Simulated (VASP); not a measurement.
# Er2O (Fm-3m) in VASP: notebook, part 2 of 2

VASP 6.6.1. The steps go on from the part before.

## (3) Single point, PBE

This run uses another cell than the first one, of 20.88 Å³/atom.

INCAR reads:

```
SYSTEM = Er2O
PREC = Accurate
ENCUT = 600
EDIFF = 1E-6
ISMEAR = 0
SIGMA = 0.1
LREAL = .False.
LASPH = .True.
NELM = 200
ALGO = Normal
ISIF = 2
LWAVE = .False.
LCHARG = .False.
GGA = PE
NBANDS = 19
GGA_COMPAT = .False.
LMAXMIX = 6
```

KPOINTS reads:

```
Automatic mesh
0
Gamma
  6 6 6
  0 0 0
```

POSCAR reads:

```
Er2O
1.0
    0.0000000000      3.1522932500      3.1522932500
    3.1522932500      0.0000000000      3.1522932500
    3.1522932500      3.1522932500      0.0000000000
Er O
2 1
Direct
    0.7500000000      0.7500000000      0.7500000000
    0.2500000000      0.2500000000      0.2500000000
    0.5000000000      0.5000000000      0.5000000000
```

Potentials or basis: VASP PAW PBE potentials, release 64 (Er_3, O), 4f in core.

Started as:

```bash
$ cat potpaw_PBE.64/Er_3/POTCAR potpaw_PBE.64/O/POTCAR > POTCAR
$ mpirun -np 1 vasp_std > vasp.out
```

It took 23 s on 1 thread of Intel Xeon Platinum 8375C at 2.90GHz (Ice Lake), shared host; peak memory 0.21 GiB.

The run converged. Its results:

- Free energy: -16.3992 eV
- Pressure: -7.6 GPa
- Band gap on the k mesh: zero (bands 12 and 13 overlap by 1.59 eV)

Levels at points of the mesh, in eV from the Fermi level:
| k point | band 8 | band 9 | band 10 | band 11 | band 12 | band 13 | band 14 | band 15 | band 16 | band 17 |
| --- | --- | --- | --- | --- | --- | --- | --- | --- | --- | --- |
| (0.00, 0.00, 0.00) | -5.20 | -5.20 | -5.20 | -3.77 | -1.02 | -1.02 | 1.70 | 1.70 | 1.70 | 6.00 |
| (0.50, 0.00, 0.00) | -5.23 | -4.78 | -4.78 | -0.67 | 0.57 | 0.92 | 0.92 | 2.24 | 2.24 | 2.72 |
| (0.50, 0.50, 0.00) | -5.75 | -4.47 | -4.47 | -1.76 | -0.36 | -0.14 | 0.69 | 3.14 | 3.14 | 3.26 |

Caveat: the cell stands under tension; spin-orbit coupling is left out, which moves the levels of the heavy elements; the 4f electrons are frozen in the core, so they carry no moment and show no levels; the run has no spin polarisation. With open d or f shells a metallic result of PBE can be an artefact of self-interaction; +U or a hybrid may open a gap.

## (4) Relaxation of cell and atoms, PBE

This run uses another cell than the first one, of 20.88 Å³/atom.

INCAR reads:

```
ALGO     = Normal         # electronic algorithm
EDIFF    = 1E-7           # SCF threshold, eV
EDIFFG   = -0.04          # ionic threshold
ENCUT    = 600            # plane-wave cutoff, eV
GGA      = PE             # functional
GGA_COMPAT= False        
IBRION   = 2              # ionic algorithm
ISIF     = 3              # what is computed and relaxed
ISMEAR   = 0              # smearing method
LASPH    = True           # aspherical terms in the spheres
LCHARG   = False          # write CHGCAR
LMAXMIX  = 6              # l up to which the mixer works
LREAL    = False          # projectors in reciprocal space
LWAVE    = False          # write WAVECAR
NELM     = 200            # most SCF steps
NELMIN   = 4            
NSW      = 90             # ionic steps
PREC     = Accurate       # precision mode
SIGMA    = 0.1            # smearing width, eV
```

KPOINTS reads:

```
k-points
0
Gamma
  6 6 6
```

POSCAR is that of step 3.

Started as:

```bash
$ cat potpaw_PBE.64/Er_3/POTCAR potpaw_PBE.64/O/POTCAR > POTCAR
$ mpirun -np 1 vasp_std > vasp.out
```

It took 51 s on 1 thread of Intel Xeon Platinum 8375C at 2.90GHz (Ice Lake), shared host; peak memory 0.22 GiB.

It converged, with:

* Free energy: -16.6177 eV
* Relaxed volume: 18.16 Å³/atom
* Relaxed cell: a = 4.255 Å, b = 4.255 Å, c = 4.255 Å, α = 60.00°, β = 60.00°, γ = 60.00°
* Space group after relaxing (to 0.1 Å): Fm-3m (No. 225)
* Energy gained by relaxing: 72.8 meV/atom
* Ionic steps: 3
* Pressure after relaxing: 0.0 GPa
* Band gap on the k mesh: zero (bands 12 and 13 overlap by 2.35 eV)

Step by step:
```csv
step,energy change (eV),largest force (eV/Å),pressure (GPa),volume (Å³)
1,0.0000,0.0000,-7.59,62.65
2,-0.2179,0.0000,0.53,54.10
3,-0.2185,0.0000,0.01,54.48
```

Final structure:
```yaml
crystal:
  lattice:
    - [0.00000, 3.00879, 3.00879]
    - [3.00879, 0.00000, 3.00879]
    - [3.00879, 3.00879, 0.00000]
  atoms:
    - { symbol: Er, position: [0.75000, 0.75000, 0.75000] }
    - { symbol: Er, position: [0.25000, 0.25000, 0.25000] }
    - { symbol: O, position: [0.50000, 0.50000, 0.50000] }
```

Levels at points of the mesh, in eV from the Fermi level:
```tsv
k point	band 9	band 10	band 11	band 12	band 13	band 14	band 15	band 16
(0.00, 0.00, 0.00)	-6.00	-6.00	-3.67	-1.35	-1.35	1.89	1.89	1.89
(0.50, 0.00, 0.00)	-5.43	-5.43	-0.81	1.00	1.00	1.38	2.60	2.60
(0.50, 0.50, 0.00)	-5.01	-5.01	-2.12	-0.31	-0.30	1.02	3.53	3.53
```

Caveat: spin-orbit coupling is left out, which moves the levels of the heavy elements; the 4f electrons are frozen in the core, so they carry no moment and show no levels; the run has no spin polarisation. Spin polarisation is off, so any magnetic state and its effect on volume and gap are missing.

## (5) Single point, PBE

This run uses another cell than the first one, of 18.10 Å³/atom.

INCAR reads:

```
SYSTEM = Er2O
PREC     = Accurate       ! precision mode
ENCUT    = 600            ! plane-wave cutoff, eV
EDIFF    = 1E-6           ! SCF threshold, eV
ISMEAR   = 0              ! smearing method
SIGMA    = 0.1            ! smearing width, eV
LREAL    = .FALSE.        ! projectors in reciprocal space
LASPH    = .TRUE.         ! aspherical terms in the spheres
NELM     = 200            ! most SCF steps
ALGO     = Normal         ! electronic algorithm
ISIF     = 2              ! what is computed and relaxed
LWAVE    = .FALSE.        ! write WAVECAR
LCHARG   = .TRUE.         ! write CHGCAR
GGA      = PE             ! functional
LELF     = .TRUE.         ! ELF
LVHAR    = .TRUE.       
NBANDS   = 19             ! bands
GGA_COMPAT= .FALSE.      
LMAXMIX  = 6              ! l up to which the mixer works
```

KPOINTS reads:

```
Automatic mesh
0
G
  14 14 14
  0 0 0
```

POSCAR reads:

```
Er2O
1.0
    0.0000000000      3.0054967702      3.0054967702
    3.0054967702      0.0000000000      3.0054967702
    3.0054967702      3.0054967702      0.0000000000
Er O
2 1
Direct
    0.7500000000      0.7500000000      0.7500000000
    0.2500000000      0.2500000000      0.2500000000
    0.5000000000      0.5000000000      0.5000000000
```

Started as:

```bash
$ cat potpaw_PBE.64/Er_3/POTCAR potpaw_PBE.64/O/POTCAR > POTCAR
$ mpirun -np 1 vasp_std > vasp.out
```

Run time: 1.7 min. Hardware: 1 thread of Intel Xeon Platinum 8375C at 2.90GHz (Ice Lake), shared host; peak memory 0.28 GiB.

The run converged. Its results:

```yaml
Free_energy: -16.6050 eV
Pressure: 0.3 GPa
Band_gap_on_the_k_mesh: zero (bands 12 and 13 overlap by 2.36 eV)
```

Levels at points of the mesh, in eV from the Fermi level:
```tsv
k point	band 10	band 11	band 12	band 13	band 14	band 15
(0.00, 0.00, 0.00)	-6.02	-3.66	-1.35	-1.35	1.90	1.90
(0.50, 0.00, 0.00)	-5.44	-0.81	1.01	1.01	1.41	2.61
(0.50, 0.50, 0.00)	-5.02	-2.12	-0.30	-0.29	1.03	3.55
```

Caveat: spin-orbit coupling is left out, which moves the levels of the heavy elements; the 4f electrons are frozen in the core, so they carry no moment and show no levels; the run has no spin polarisation.

## (6) Relaxation of cell and atoms, PBE

INCAR reads:

```
SYSTEM = Er2O
PREC = Accurate ; ENCUT = 600
EDIFF = 1E-7 ; ISMEAR = 0
SIGMA = 0.1 ; LREAL = .False.
LASPH = .True. ; NELM = 200
ALGO = Normal ; ISIF = 3
LWAVE = .False. ; LCHARG = .False.
GGA = PE ; IBRION = 2
NSW = 100 ; EDIFFG = -0.01
GGA_COMPAT = .False. ; NELMIN = 4
LMAXMIX = 6
```

KPOINTS reads:

```
regular mesh
0
Gamma
  14 14 14
  0 0 0
```

POSCAR reads:

```
Er2O
1.0
    0.0000000000      3.0075719155      3.0075719155
    3.0075719155      0.0000000000      3.0075719155
    3.0075719155      3.0075719155      0.0000000000
Er O
2 1
Direct
    0.7500000000      0.7500000000      0.7500000000
    0.2500000000      0.2500000000      0.2500000000
    0.5000000000      0.5000000000      0.5000000000
```

Potentials or basis: VASP PAW PBE potentials, release 64 (Er_3, O), 4f in core.

Started as:

```bash
$ cat potpaw_PBE.64/Er_3/POTCAR potpaw_PBE.64/O/POTCAR > POTCAR
$ mpirun -np 1 vasp_std > vasp.out
```

Wall time 2.8 min (1 thread of Intel Xeon Platinum 8375C at 2.90GHz (Ice Lake), shared host); peak memory 0.28 GiB.

The run converged. Its results:

| Property | Result |
| --- | --- |
| Free energy | -16.6053 eV |
| Relaxed volume | 18.18 Å³/atom |
| Relaxed cell | a = 4.256 Å, b = 4.256 Å, c = 4.256 Å, α = 60.00°, β = 60.00°, γ = 60.00° |
| Space group after relaxing (to 0.1 Å) | Fm-3m (No. 225) |
| Energy gained by relaxing | 0.0 meV/atom |
| Ionic steps | 2 |
| Pressure after relaxing | 0.0 GPa |
| Band gap on the k mesh | zero (bands 12 and 13 overlap by 2.35 eV) |

Final structure:
```yaml
crystal:
  lattice:
    - [0.00000, 3.00972, 3.00972]
    - [3.00972, 0.00000, 3.00972]
    - [3.00972, 3.00972, 0.00000]
  atoms:
    - { symbol: Er, position: [0.75000, 0.75000, 0.75000] }
    - { symbol: Er, position: [0.25000, 0.25000, 0.25000] }
    - { symbol: O, position: [0.50000, 0.50000, 0.50000] }
```

Levels at points of the mesh, in eV from the Fermi level:
| k point | band 10 | band 11 | band 12 | band 13 | band 14 | band 15 |
| --- | --- | --- | --- | --- | --- | --- |
| (0.00, 0.00, 0.00) | -5.99 | -3.66 | -1.34 | -1.34 | 1.90 | 1.90 |
| (0.50, 0.00, 0.00) | -5.42 | -0.81 | 1.01 | 1.01 | 1.38 | 2.60 |
| (0.50, 0.50, 0.00) | -5.00 | -2.11 | -0.30 | -0.29 | 1.02 | 3.54 |

Caveat: spin-orbit coupling is left out, which moves the levels of the heavy elements; the 4f electrons are frozen in the core, so they carry no moment and show no levels; the run has no spin polarisation. Spin polarisation is off, so any magnetic state and its effect on volume and gap are missing.

## (7) The runs side by side

```tsv
task	cell	k mesh	gap on the mesh (eV)	pressure (GPa)	relaxed volume (Å³/atom)
single point	a = 4.253 Å, angles 60.0°, 3 atoms	6 × 6 × 6	none	0.1	-
single point	a = 4.458 Å, angles 60.0°, 3 atoms	6 × 6 × 6	none	-7.6	-
relaxation of cell and atoms	relaxed from a = 4.458 Å, angles 60.0°, 3 atoms	6 × 6 × 6	none	0.0	18.16
single point	a = 4.250 Å, angles 60.0°, 3 atoms	14 × 14 × 14	none	0.3	-
relaxation of cell and atoms	relaxed from a = 4.253 Å, angles 60.0°, 3 atoms	14 × 14 × 14	none	0.0	18.18
```

Alike in all rows: level PBE; potentials or basis VASP PAW PBE potentials, release 64 (Er_3, O), 4f in core; no spin polarisation; cutoff (eV) 600; smearing gaussian 0.1 eV.

Caveats: spin-orbit coupling is left out, which moves the levels of the heavy elements; the 4f electrons are frozen in the core, so they carry no moment and show no levels; the run has no spin polarisation; the cell stands under tension (at least some runs).

Absolute energies hang on the potentials; compare differences alone.
